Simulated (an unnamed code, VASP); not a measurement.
## Two plane-wave programs on NbP

```
Nb P
1.0
    -1.67311    1.67311    5.71741
     1.67311   -1.67311    5.71741
     1.67311    1.67311   -5.71741
Nb P
2 2
Cartesian
  0.0000 0.0000 5.7175
  1.6731 0.0000 2.8588
  0.0000 0.0000 0.9447
  0.0000 1.6731 3.8034
```

Alike in both runs: task single point; functional PBEsol; k mesh 14 × 14 × 14; occupations gaussian, width 0.05 eV; no spin polarisation.

```csv
,VASP,unnamed code
version,VASP 6.6.1,unnamed code
potentials or method,"VASP PAW PBE potentials, release 64 (Nb_sv, P)","scalar-relativistic, plane waves, PAW"
plane-wave cutoff (eV),520,420
valence electrons in the cell,36,36
```

```tsv
	VASP	unnamed code	unnamed code less VASP
gap on the k mesh at the Fermi level (eV)	none	none	-
pressure (GPa)	-5.6	-5.4	+0.22
traceless stress, the component that is largest in VASP (GPa)	0.10	0.09	-0.007
```

VASP's potentials were made for PBE, not for PBEsol. A gap of «none» marks a metal or a gap that the smearing closes.

Cost of the runs:

- unnamed code: 12 s of wall time on 4 threads of an Arm Neoverse V1, started by `dft run input.yaml --threads 4 --pin off --max-ram 7168MiB --backend cpu --events-out ev --progress --plain --runs-dir out`.

Each run was timed once on a shared host, so it is rough. A time includes anything else that the run computed. The unnamed code was a development build.
